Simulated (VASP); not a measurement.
# Fe3Ge (Pm-3m) in VASP: single point with PBEsol

Aim: the single point of Fe3Ge with PBEsol.

Program: VASP 6.6.1. These are calculated values, not measurements. Logs are shortened: lines on timing, memory, paths and dates and some standing lists are left out, and cuts for length are marked.

### 1 The cell of the first run

It takes space group Pm-3m (No. 221, cubic). Conventional cell: a = 3.661 Å, b = 3.661 Å, c = 3.661 Å, α = 90.00°, β = 90.00°, γ = 90.00°. Within 3.4 Å of Fe (site symmetry 4/mmm) lie 8 Fe at 2.59 Å and 4 Ge at 2.59 Å. Ge (site symmetry m-3m) has 12 Fe at 2.59 Å within 3.4 Å.

### 2 Single point, PBEsol, non-collinear spin, typed start

INCAR

```
SYSTEM = Fe3Ge
ALGO     = Normal         ! electronic algorithm
EDIFF    = 1E-6           ! SCF threshold, eV
ENCUT    = 620            ! plane-wave cutoff, eV
GGA      = PS             ! functional
GGA_COMPAT= .False.      
ISIF     = 2              ! what is computed and relaxed
ISMEAR   = -1             ! smearing method
KPAR     = 8            
LASPH    = .True.         ! aspherical terms in the spheres
LCHARG   = .True.         ! write CHGCAR
LMAXMIX  = 4              ! l up to which the mixer works
LNONCOLLINEAR= .True.         ! non-collinear magnetism
LORBIT   = 11             ! projections on sites
LREAL    = .False.        ! projectors in reciprocal space
LVHAR    = .True.       
LWAVE    = .False.        ! write WAVECAR
MAGMOM   = 0 0 2.2 0 0 2.2 0 0 -2.2 0 0 0 ! initial moments
NBANDS   = 52             ! bands
NELM     = 200            ! most SCF steps
PREC     = Accurate       ! precision mode
SIGMA    = 0.03           ! smearing width, eV
```

KPOINTS

```
k-points
0
Gamma
  9 9 9
  0 0 0
```

POSCAR

```
Fe3Ge
1.0
    3.6605005200      0.0000000000      0.0000000000
    0.0000000000      3.6605005200      0.0000000000
    0.0000000000      0.0000000000      3.6605005200
Fe Ge
3 1
Direct
    0.0000000000      0.5000000000      0.5000000000
    0.5000000000      0.5000000000      0.0000000000
    0.5000000000      0.0000000000      0.5000000000
    0.0000000000      0.0000000000      0.0000000000
```

Potentials or basis: VASP PAW PBE potentials, release 64 (Fe, Ge_d).

Started as:

```console
$ cat potpaw_PBE.64/Fe/POTCAR potpaw_PBE.64/Ge_d/POTCAR > POTCAR
$ mpirun -np 8 vasp_ncl > vasp.out
```

OUTCAR:

```text
SYSTEM = Fe3Ge
   EDIFF = 1E-6
   ENCUT = 620
   GGA = PS
   ISIF = 2
   ISMEAR = -1
   LASPH = .True.
   LNONCOLLINEAR = .True.
   LORBIT = 11
   LREAL = .False.
   NELM = 200
   PREC = Accurate

 ion  position               nearest neighbor table
   1  0.000  0.500  0.500-   2 2.59   3 2.59   4 2.59   2 2.59   4 2.59   3 2.59   4 2.59   4 2.59
                             2 2.59   3 2.59   2 2.59   3 2.59
   2  0.500  0.500  0.000-   1 2.59   3 2.59   4 2.59   1 2.59   3 2.59   3 2.59   4 2.59   3 2.59
                             1 2.59   4 2.59   1 2.59   4 2.59
   3  0.500  0.000  0.500-   1 2.59   2 2.59   4 2.59   2 2.59   4 2.59   1 2.59   2 2.59   2 2.59
                             1 2.59   4 2.59   4 2.59   1 2.59
   4  0.000  0.000  0.000-   1 2.59   2 2.59   3 2.59   1 2.59   3 2.59   1 2.59   2 2.59   1 2.59
                             2 2.59   3 2.59   3 2.59   2 2.59

  LATTYP: Found a simple cubic cell.
 ALAT       =     3.6605005200

  Lattice vectors:

 A1 = (   3.6605005200,   0.0000000000,   0.0000000000)
 A2 = (   0.0000000000,   3.6605005200,   0.0000000000)
 A3 = (   0.0000000000,   0.0000000000,   3.6605005200)

Analysis of symmetry for initial positions (statically):
=====================================================================
 Subroutine PRICEL returns:
 Original cell was already a primitive cell.

 Routine SETGRP: Setting up the symmetry group for a
 simple cubic supercell.

 Subroutine GETGRP returns: Found 48 space group operations
 (whereof 48 operations were pure point group operations)
 out of a pool of 48 trial point group operations.

The static configuration has the point symmetry O_h .

Analysis of symmetry for dynamics (positions and initial velocities):
=====================================================================
 Subroutine PRICEL returns:
 Original cell was already a primitive cell.

 Routine SETGRP: Setting up the symmetry group for a
 simple cubic supercell.

 Subroutine GETGRP returns: Found 48 space group operations
 (whereof 48 operations were pure point group operations)
 out of a pool of 48 trial point group operations.

The dynamic configuration has the point symmetry O_h .

Analysis of structural, dynamic, and magnetic symmetry:
[... 152 lines left out ...]
 number of electron      38.0000013 magnetization       0.0000000      0.0000000      2.1729114

 number of electron      38.0000013 magnetization      -0.0000000     -0.0000000      2.1719057

 number of electron      38.0000013 magnetization      -0.0000000      0.0000000      2.1716912

 Free energy of the ion-electron system (eV)
  ---------------------------------------------------
  ext. energy  EPLUGINS =         0.00000000
  ---------------------------------------------------
  free energy    TOTEN  =       -31.52638885 eV

  energy without entropy =      -31.51039932  energy(sigma->0) =      -31.51839409

 E-fermi :   7.0516     XC(G=0): -13.0899

 val. band max:        7.0510650075   @ k =   0.1111  -0.4444  -0.3333
 cond. band min:       7.0574995986   @ k =   0.1111   0.1111   0.1111
 fundamental gap:      0.0064345911
 Fermi energy:         7.0516157295

 k-point     1 :       0.0000    0.0000    0.0000
  band No.  band energies     occupation
      1     -17.4699      1.00000
      2     -17.4634      1.00000
      3     -17.4554      1.00000
      4     -17.4554      1.00000
      5     -17.4540      1.00000
      6     -17.4531      1.00000
[... 1261 lines left out ...]
     49      11.8043      0.00000
     50      12.0546      0.00000

 [... further k-points ...]

 [bands above 50 left out]

------------------------ aborting loop because EDIFF is reached ----------------------------------------

  FORCE on cell =-STRESS in cart. coord.  units (eV):
  Direction    XX          YY          ZZ          XY          YZ          ZX
  --------------------------------------------------------------------------------------
  -------------------------------------------------------------------------------------
  Total       -4.7408044     -0.9551503     -4.7374736     -0.0001453      0.0000000      0.0000000
  in kB     -154.8606950    -31.2004530   -154.7518908     -0.0047478      0.0000000      0.0000000
  external PRESSURE =    -113.6043463 kB  Pullay stress =       0.0000000 kB

 VOLUME and BASIS-vectors are now :
 -----------------------------------------------------------------------------
  energy-cutoff  :      620.00
  volume of cell :       49.05
      direct lattice vectors                 reciprocal lattice vectors
     3.660500520  0.000000000  0.000000000     0.273186684  0.000000000  0.000000000
     0.000000000  3.660500520  0.000000000     0.000000000  0.273186684  0.000000000
     0.000000000  0.000000000  3.660500520     0.000000000  0.000000000  0.273186684

 POSITION                                       TOTAL-FORCE (eV/Angst)
 -----------------------------------------------------------------------------------
      0.00000      1.83025      1.83025         0.000000      0.000000      0.000000
      1.83025      1.83025      0.00000         0.000000      0.000000      0.000000
      1.83025      0.00000      1.83025         0.000000      0.000000      0.000000
      0.00000      0.00000      0.00000         0.000000      0.000000      0.000000
 -----------------------------------------------------------------------------------
    total drift:                                0.000000      0.000000      0.000000

  FREE ENERGIE OF THE ION-ELECTRON SYSTEM (eV)
  ---------------------------------------------------
  free  energy   TOTEN  =       -31.5263888543 eV

  energy  without entropy=      -31.5103993218  energy(sigma->0) =      -31.51839409

 total charge

# of ion       s       p       d       tot
------------------------------------------
    1        0.432   0.511   6.260   7.203
    2        0.432   0.511   6.260   7.203
    3        0.430   0.510   6.269   7.209
    4        1.081   1.279  10.106  12.466
--------------------------------------------------
tot          2.375   2.811  28.896  34.082

 magnetization (x)

# of ion       s       p       d       tot
------------------------------------------
    1        0.000   0.000   0.000   0.000
    2        0.000   0.000   0.000   0.000
    3        0.000   0.000   0.000   0.000
    4        0.000   0.000   0.000   0.000
--------------------------------------------------
tot          0.000   0.000   0.000   0.000

 magnetization (y)

# of ion       s       p       d       tot
------------------------------------------
    1        0.000   0.000   0.000   0.000
    2        0.000   0.000   0.000   0.000
    3        0.000   0.000   0.000   0.000
    4        0.000   0.000   0.000   0.000
--------------------------------------------------
tot          0.000   0.000   0.000   0.000

 magnetization (z)

# of ion       s       p       d       tot
------------------------------------------
    1        0.024   0.024   2.039   2.087
    2        0.024   0.024   2.039   2.086
    3       -0.044  -0.047  -1.894  -1.985
    4        0.004  -0.041   0.006  -0.031
--------------------------------------------------
tot          0.006  -0.040   2.190   2.157
```

OSZICAR:

```text
N       E                     dE             d eps       ncg     rms          rms(c)
DAV:   1     0.409188280947E+03    0.40919E+03   -0.17306E+04 24072   0.355E+03
DAV:   2     0.435402315467E+02   -0.36565E+03   -0.34703E+03 21320   0.777E+02
DAV:   3    -0.298264358334E+02   -0.73367E+02   -0.66400E+02 21332   0.255E+02
[... 32 lines left out ...]
DAV:  36    -0.315263902084E+02    0.47378E-06   -0.44910E-05 19940   0.513E-02    0.188E-03
DAV:  37    -0.315263902213E+02   -0.12904E-07   -0.27375E-05 19976   0.397E-02    0.184E-03
DAV:  38    -0.315263893835E+02    0.83783E-06   -0.23479E-05 19944   0.372E-02    0.115E-03
DAV:  39    -0.315263889982E+02    0.38528E-06   -0.11321E-05 19956   0.269E-02    0.880E-04
DAV:  40    -0.315263888543E+02    0.14392E-06   -0.48323E-06 20040   0.171E-02
   1 F= -.31526389E+02 E0= -.31518394E+02  d E =-.159895E-01  mag=     0.0000    -0.0000     2.1717
```

stdout:

```text
POSCAR found type information on POSCAR FeGe
 POSCAR found :  2 types and       4 ions
 scaLAPACK will be used
 -----------------------------------------------------------------------------
|                                                                             |
|           W    W    AA    RRRRR   N    N  II  N    N   GGGG   !!!           |
[... 21 lines left out ...]
|                                                                             |
 -----------------------------------------------------------------------------

 LDA part: xc-table for (Slater+PW92), standard interpolation
 POSCAR, INCAR and KPOINTS ok, starting setup
 FFT: planning ... GRIDC
 FFT: planning ... GRID_SOFT
 FFT: planning ... GRID
 WAVECAR not read
 entering main loop
```

Wall time 7.3 min (8 MPI ranks of Intel Xeon Platinum 8488C (Sapphire Rapids), shared host); peak memory 0.97 GiB.

What came out:

```
Free energy                                           : -31.5264 eV
Pressure                                              : -11.4 GPa
Band gap on the k mesh                                : zero (bands 38 and 39 overlap by 0.42 eV)
Net moment                                            : 2.17 μB per cell
Valence electrons inside the program's atomic spheres : Fe 7.20, 7.21 (each value once); Ge 12.47
```

Stress tensor (GPa, compression positive):
```
-15.49   0.00   0.00
  0.00  -3.12   0.00
  0.00   0.00 -15.48
```

Moments on the atoms (μB; x, y, z):
```
Fe   0.00  0.00  2.09
Fe   0.00  0.00  2.09
Fe   0.00  0.00 -1.99
Ge   0.00  0.00 -0.03
```

Caveat: the stress differs along the axes, from -15 to -3 GPa; the PAW data sets were made with another functional, which shifts forces and pressure a little.
